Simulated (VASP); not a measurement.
# GaAs (Fm-3m) in VASP: further runs

GaAs is run at these levels: PBE; tasks: single point.

Everything below comes from runs of VASP 6.6.1. Logs are shortened: lines on timing, memory, paths and dates and some standing lists are left out, and cuts for length are marked.

### Step 1. The cell of the first run

It takes space group Fm-3m (No. 225, cubic). Conventional cell: a = 5.392 Å, b = 5.392 Å, c = 5.392 Å, α = 90.00°, β = 90.00°, γ = 90.00°. Ga (site symmetry m-3m) has 6 As at 2.70 Å within 3.6 Å. Within 3.6 Å of As (site symmetry m-3m) lie 6 Ga at 2.70 Å.

### Step 2. Single point, PBE

Contents of INCAR:

```
SYSTEM = GaAs
ALGO = Normal
EDIFF = 1E-6
ENCUT = 500
GGA = PE
GGA_COMPAT = .False.
ISIF = 2
ISMEAR = -1
LASPH = .True.
LCHARG = .False.
LREAL = .False.
LWAVE = .False.
NBANDS = 16
NELM = 120
PREC = Accurate
SIGMA = 0.05
```

Contents of KPOINTS:

```
k-points
0
Gamma
  9 9 9
  0 0 0
```

Contents of POSCAR:

```
GaAs
1.0
    0.0000000000      2.6958900000      2.6958900000
    2.6958900000      0.0000000000      2.6958900000
    2.6958900000      2.6958900000      0.0000000000
Ga As
1 1
Direct
    0.0000000000      0.0000000000      0.0000000000
    0.5000000000      0.5000000000      0.5000000000
```

Potentials or basis: VASP PAW PBE potentials, release 64 (Ga_d, As).

Run with:

```sh
> cat potpaw_PBE.64/Ga_d/POTCAR potpaw_PBE.64/As/POTCAR > POTCAR
> mpirun -np 1 vasp_std > vasp.out
```

OUTCAR:

```text
SYSTEM = GaAs
   EDIFF = 1E-6
   ENCUT = 500
   GGA = PE
   ISIF = 2
   ISMEAR = -1
   LASPH = .True.
   LREAL = .False.
   NELM = 120
   PREC = Accurate

 ion  position               nearest neighbor table
   1  0.000  0.000  0.000-   2 2.70   2 2.70   2 2.70   2 2.70   2 2.70   2 2.70
   2  0.500  0.500  0.500-   1 2.70   1 2.70   1 2.70   1 2.70   1 2.70   1 2.70

  LATTYP: Found a face centered cubic cell.
 ALAT       =     5.3917800000

  Lattice vectors:

 A1 = (   0.0000000000,   2.6958900000,   2.6958900000)
 A2 = (   2.6958900000,   0.0000000000,   2.6958900000)
 A3 = (   2.6958900000,   2.6958900000,   0.0000000000)

Analysis of symmetry for initial positions (statically):
=====================================================================
 Subroutine PRICEL returns:
 Original cell was already a primitive cell.

 Routine SETGRP: Setting up the symmetry group for a
 face centered cubic supercell.

 Subroutine GETGRP returns: Found 48 space group operations
 (whereof 48 operations were pure point group operations)
 out of a pool of 48 trial point group operations.

The static configuration has the point symmetry O_h .

Analysis of symmetry for dynamics (positions and initial velocities):
=====================================================================
 Subroutine PRICEL returns:
 Original cell was already a primitive cell.

 Routine SETGRP: Setting up the symmetry group for a
 face centered cubic supercell.

 Subroutine GETGRP returns: Found 48 space group operations
 (whereof 48 operations were pure point group operations)
 out of a pool of 48 trial point group operations.

The dynamic configuration has the point symmetry O_h .

 Subroutine INISYM returns: Found 48 space group operations
 (whereof 48 operations are pure point group operations),
 and found     1 'primitive' translations

----------------------------------------------------------------------------------------

                                     Primitive cell

  volume of cell :      39.1865

  direct lattice vectors                    reciprocal lattice vectors
     0.000000000  2.695890000  2.695890000    -0.185467508  0.185467508  0.185467508
     2.695890000  0.000000000  2.695890000     0.185467508 -0.185467508  0.185467508
     2.695890000  2.695890000  0.000000000     0.185467508  0.185467508 -0.185467508

  length of vectors
     3.812564201  3.812564201  3.812564201     0.321239147  0.321239147  0.321239147

  position of ions in fractional coordinates (direct lattice)
     0.000000000  0.000000000  0.000000000
     0.500000000  0.500000000  0.500000000

  ion indices of the primitive-cell ions
   primitive index   ion index
                 1           1
                 2           2

----------------------------------------------------------------------------------------

 KPOINTS: k-points

Automatic generation of k-mesh.
 Grid dimensions read from file:
 generate k-points for:    9    9    9

 Generating k-lattice:

  Cartesian coordinates                     Fractional coordinates (reciprocal lattice)
    -0.020607501  0.020607501  0.020607501     0.111111111  0.000000000  0.000000000
     0.020607501 -0.020607501  0.020607501     0.000000000  0.111111111  0.000000000
     0.020607501  0.020607501 -0.020607501     0.000000000  0.000000000  0.111111111

  Length of vectors
     0.035693239  0.035693239  0.035693239

  Shift w.r.t. Gamma in fractional coordinates (k-lattice)
     0.000000000  0.000000000  0.000000000

 Subroutine IBZKPT returns following result:
 ===========================================

 Found     35 irreducible k-points:

 Following reciprocal coordinates:
            Coordinates               Weight
  0.000000  0.000000  0.000000      1.000000
  0.111111  0.000000  0.000000      8.000000
  0.222222  0.000000  0.000000      8.000000
  0.333333  0.000000  0.000000      8.000000
  0.444444  0.000000  0.000000      8.000000
  0.111111  0.111111  0.000000      6.000000
[... 16 lines left out ...]
 -0.333333  0.333333  0.000000     12.000000
  0.444444  0.444444  0.000000      6.000000
 [... further k-points ...]
   k-points           NKPTS =     35   k-points in BZ     NKDIM =     35   number of bands    NBANDS=     16
   number of dos      NEDOS =    301   number of ions     NIONS =      2
   total plane-waves  NPLWV =  21952
   dimension x,y,z NGX =    28 NGY =   28 NGZ =   28
   dimension x,y,z NGXF=    56 NGYF=   56 NGZF=   56
   ions per type =               1   1
   NGX,Y,Z   is equivalent  to a cutoff of  12.21, 12.21, 12.21 a.u.
   NGXF,Y,Z  is equivalent  to a cutoff of  24.42, 24.42, 24.42 a.u.
 SYSTEM =  GaAs
   PREC   = accura    normal or accurate (medium, high low for compatibility)
   ISTART =      0    job   : 0-new  1-cont  2-samecut
   ICHARG =      2    charge: 1-file 2-atom 10-const
   ISPIN  =      1    spin polarized calculation?
   LNONCOLLINEAR =      F non collinear calculations
   LSORBIT =      F    spin-orbit coupling
   LASPH  =      T    aspherical Exc in radial PAW
   ENCUT  =  500.0 eV  36.75 Ry    6.06 a.u.   6.95  6.95  6.95*2*pi/ulx,y,z
   NELM   =    120;   NELMIN=  2; NELMDL= -5     # of ELM steps
   EDIFF  = 0.1E-05   stopping-criterion for ELM
   LREAL  =      F    real-space projection
   EDIFFG = 0.1E-04   stopping-criterion for IOM
   NSW    =      0    number of steps for IOM
   IBRION =     -1    ionic relax: 0-MD 1-quasi-New 2-CG
   NFREE  =      0    steps in history (QN), initial steepest desc. (CG)
   ISIF   =      2    stress and relaxation
   ISYM   =      2    0-nonsym 1-usesym 2-fastsym
   POTIM  = 0.5000    time-step for ionic-motion
   TEBEG  =    0.0;   TEEND  =   0.0 temperature during run
   PSTRESS=    0.0 pullay stress
   NELECT =      18.0000    total number of electrons
   NUPDOWN=      -1.0000    fix difference up-down
   EMIN   =  10.00;   EMAX   =-10.00  energy-range for DOS
   EFERMI =   0.00;   METHOD = LEGACY
   ISMEAR =    -1;   SIGMA  =   0.05  broadening in eV -4-tet -1-fermi 0-gaus
   EFERMI_NEDOS =   21; number of points for ismear=-14 and -15
   IALGO  =     38    algorithm
   IMIX   =      4    mixing-type and parameters
     AMIX     =   0.40;   BMIX     =  1.00
     AMIX_MAG =   1.60;   BMIX_MAG =  1.00
  volume/ion in A,a.u.               =      19.59       132.22
  Fermi-wavevector in a.u.,A,eV,Ry     =   1.263146  2.387000 21.708605  1.595537
  Thomas-Fermi vector in A             =   2.396518
   LORBIT       =      0    0 simple, 1 ext, 2 COOP (PROOUT), +10 PAW based schemes
   GGA     = PE    functional components
   LHFCALC =     F    Hartree Fock is set to
   AEXX    =    0.0000 exact exchange contribution
   IVDW    =     0    specifies the selected vdW correction
   LEPSILON=     F    determine dielectric tensor
   LRPA    =     F    only Hartree local field effects (RPA)
 non-spin polarized calculation
  energy-cutoff  :      500.00
  volume of cell :       39.19
 maximum number of plane-waves:      1018
   NGX = 13   NGY = 13   NGZ = 13

 number of electron      17.9999998 magnetization

 Free energy of the ion-electron system (eV)
  ---------------------------------------------------
  ext. energy  EPLUGINS =         0.00000000
  ---------------------------------------------------
  free energy    TOTEN  =        -7.63595237 eV

  energy without entropy =       -7.62474134  energy(sigma->0) =       -7.63034685

 E-fermi :   5.2124     XC(G=0): -10.6009

 val. band max:        5.2070624186   @ k =   0.3333   0.2222   0.0000
 cond. band min:       5.2220626311   @ k =   0.4444   0.3333   0.1111
 fundamental gap:      0.0150002125
 Fermi energy:         5.2124152254

 k-point     1 :       0.0000    0.0000    0.0000
  band No.  band energies     occupation
      1      -9.5476      2.00000
      2      -9.5476      2.00000
      3      -9.5282      2.00000
      4      -9.5282      2.00000
      5      -9.5282      2.00000
      6      -7.8626      2.00000
[... 8 lines left out ...]
     15      12.8127      0.00000
     16      12.8127      0.00000

 k-point     2 :       0.1111    0.0000    0.0000
  band No.  band energies     occupation
      1      -9.5505      2.00000
      2      -9.5505      2.00000
      3      -9.5285      2.00000
      4      -9.5253      2.00000
      5      -9.5253      2.00000
      6      -7.6993      2.00000
[... 8 lines left out ...]
     15      12.9825      0.00000
     16      12.9825      0.00000

 k-point     3 :       0.2222    0.0000    0.0000
  band No.  band energies     occupation
      1      -9.5591      2.00000
      2      -9.5591      2.00000
      3      -9.5301      2.00000
      4      -9.5168      2.00000
      5      -9.5168      2.00000
      6      -7.2212      2.00000
[... 8 lines left out ...]
     15      14.0363      0.00000
     16      14.0363      0.00000

 k-point     4 :       0.3333    0.0000    0.0000
  band No.  band energies     occupation
      1      -9.5696      2.00000
      2      -9.5696      2.00000
      3      -9.5327      2.00000
      4      -9.5064      2.00000
      5      -9.5064      2.00000
      6      -6.4879      2.00000
[... 8 lines left out ...]
     15      15.6778      0.00000
     16      15.6778      0.00000
[... 324 lines left out ...]
 k-point    22 :      -0.4444    0.3333    0.0000
  band No.  band energies     occupation
      1      -9.6733      2.00000
      2      -9.5456      2.00000
      3      -9.5373      2.00000
      4      -9.4975      2.00000
      5      -9.4897      2.00000
      6      -4.8507      2.00000
[... 8 lines left out ...]
     15      18.4558      0.00000
     16      18.4610      0.00000

 k-point    23 :      -0.3333    0.3333    0.0000
  band No.  band energies     occupation
      1      -9.6459      2.00000
      2      -9.5578      2.00000
      3      -9.5261      2.00000
      4      -9.5076      2.00000
      5      -9.4944      2.00000
      6      -4.9162      2.00000
[... 8 lines left out ...]
     15      16.6947      0.00000
     16      17.3598      0.00000

 k-point    24 :       0.4444    0.4444    0.0000
  band No.  band energies     occupation
      1      -9.7070      2.00000
      2      -9.5492      2.00000
      3      -9.5299      2.00000
      4      -9.4860      2.00000
      5      -9.4860      2.00000
      6      -4.9435      2.00000
[... 8 lines left out ...]
     15      18.5173      0.00000
     16      21.3316      0.00000

 [... further k-points ...]

------------------------ aborting loop because EDIFF is reached ----------------------------------------

  FORCE on cell =-STRESS in cart. coord.  units (eV):
  Direction    XX          YY          ZZ          XY          YZ          ZX
  --------------------------------------------------------------------------------------
  -------------------------------------------------------------------------------------
  Total        0.0462436      0.0462436      0.0462436      0.0000000     -0.0000000      0.0000000
  in kB        1.8907132      1.8907132      1.8907132      0.0000000     -0.0000000      0.0000000
  external PRESSURE =       1.8907132 kB  Pullay stress =       0.0000000 kB

 VOLUME and BASIS-vectors are now :
 -----------------------------------------------------------------------------
  energy-cutoff  :      500.00
  volume of cell :       39.19
      direct lattice vectors                 reciprocal lattice vectors
     0.000000000  2.695890000  2.695890000    -0.185467508  0.185467508  0.185467508
     2.695890000  0.000000000  2.695890000     0.185467508 -0.185467508  0.185467508
     2.695890000  2.695890000  0.000000000     0.185467508  0.185467508 -0.185467508

 POSITION                                       TOTAL-FORCE (eV/Angst)
 -----------------------------------------------------------------------------------
      0.00000      0.00000      0.00000         0.000000      0.000000      0.000000
      2.69589      2.69589      2.69589         0.000000      0.000000      0.000000
 -----------------------------------------------------------------------------------
    total drift:                               -0.000000      0.000000      0.000000

  FREE ENERGIE OF THE ION-ELECTRON SYSTEM (eV)
  ---------------------------------------------------
  free  energy   TOTEN  =        -7.6359523657 eV

  energy  without entropy=       -7.6247413391  energy(sigma->0) =       -7.63034685
```

Wall time 14 s (1 thread of AMD EPYC 7R13 (Zen 3), shared host); peak memory 0.14 GiB.

Results:

```
Free energy            : -7.6360 eV
Pressure               : 0.2 GPa
Band gap on the k mesh : zero (bands 9 and 10 overlap by 3.02 eV)
```

Levels at points of the mesh, in eV from the Fermi level:
| k point | band 6 | band 7 | band 8 | band 9 | band 10 | band 11 | band 12 | band 13 |
| --- | --- | --- | --- | --- | --- | --- | --- | --- |
| (0.00, 0.00, 0.00) | -13.08 | -0.12 | 0.05 | 0.05 | 0.05 | 7.32 | 7.32 | 7.32 |

### Step 3. Single point, PBE

This run uses another cell than the first one, of 19.99 Å³/atom.

Contents of INCAR:

```
SYSTEM = GaAs
  ALGO = Normal
  EDIFF = 1E-6
  ENCUT = 500
  GGA = PE
  GGA_COMPAT = .False.
  ISIF = 2
  ISMEAR = -1
  LASPH = .True.
  LCHARG = .False.
  LREAL = .False.
  LWAVE = .False.
  NBANDS = 16
  NELM = 120
  PREC = Accurate
  SIGMA = 0.05
```

KPOINTS is that of step 2.

Contents of POSCAR:

```
GaAs
1.0
    0.0000000000      2.7137440965      2.7137440965
    2.7137440965      0.0000000000      2.7137440965
    2.7137440965      2.7137440965      0.0000000000
Ga As
1 1
Direct
    0.0000000000      0.0000000000      0.0000000000
    0.5000000000      0.5000000000      0.5000000000
```

Potentials or basis: VASP PAW PBE potentials, release 64 (Ga_d, As).

Run with:

```sh
> cat potpaw_PBE.64/Ga_d/POTCAR potpaw_PBE.64/As/POTCAR > POTCAR
> mpirun -np 1 vasp_std > vasp.out
```

OUTCAR:

```text
SYSTEM = GaAs
   EDIFF = 1E-6
   ENCUT = 500
   GGA = PE
   ISIF = 2
   ISMEAR = -1
   LASPH = .True.
   LREAL = .False.
   NELM = 120
   PREC = Accurate

 ion  position               nearest neighbor table
   1  0.000  0.000  0.000-   2 2.71   2 2.71   2 2.71   2 2.71   2 2.71   2 2.71
   2  0.500  0.500  0.500-   1 2.71   1 2.71   1 2.71   1 2.71   1 2.71   1 2.71

  LATTYP: Found a face centered cubic cell.
 ALAT       =     5.4274881930

  Lattice vectors:

[... 643 lines left out ...]

  FORCE on cell =-STRESS in cart. coord.  units (eV):
  Direction    XX          YY          ZZ          XY          YZ          ZX
  --------------------------------------------------------------------------------------
  -------------------------------------------------------------------------------------
  Total       -0.2908974     -0.2908974     -0.2908974      0.0000000      0.0000000     -0.0000000
  in kB      -11.6604087    -11.6604087    -11.6604087      0.0000000      0.0000000     -0.0000000
  external PRESSURE =     -11.6604087 kB  Pullay stress =       0.0000000 kB

 VOLUME and BASIS-vectors are now :
 -----------------------------------------------------------------------------
  energy-cutoff  :      500.00
  volume of cell :       39.97
      direct lattice vectors                 reciprocal lattice vectors
     0.000000000  2.713744097  2.713744097    -0.184247292  0.184247292  0.184247292
     2.713744097  0.000000000  2.713744097     0.184247292 -0.184247292  0.184247292
     2.713744097  2.713744097  0.000000000     0.184247292  0.184247292 -0.184247292

 POSITION                                       TOTAL-FORCE (eV/Angst)
 -----------------------------------------------------------------------------------
      0.00000      0.00000      0.00000         0.000000      0.000000      0.000000
      2.71374      2.71374      2.71374        -0.000000     -0.000000     -0.000000
 -----------------------------------------------------------------------------------
    total drift:                               -0.000000      0.000000      0.000000

  FREE ENERGIE OF THE ION-ELECTRON SYSTEM (eV)
  ---------------------------------------------------
  free  energy   TOTEN  =        -7.6336120194 eV

  energy  without entropy=       -7.6223552396  energy(sigma->0) =       -7.62798363
```

Run time: 15 s. Hardware: 1 thread of AMD EPYC 7R13 (Zen 3), shared host; peak memory 0.14 GiB.

What came out:

| Quantity | Value |
| --- | --- |
| Free energy | -7.6336 eV |
| Pressure | -1.2 GPa |
| Band gap on the k mesh | zero (bands 9 and 10 overlap by 2.94 eV) |

Levels at points of the mesh, in eV from the Fermi level:
```csv
k point,band 5,band 6,band 7,band 8,band 9,band 10,band 11,band 12,band 13,band 14
"(0.00, 0.00, 0.00)",-14.71,-12.92,-0.29,0.05,0.05,0.05,7.32,7.32,7.32,7.50
```
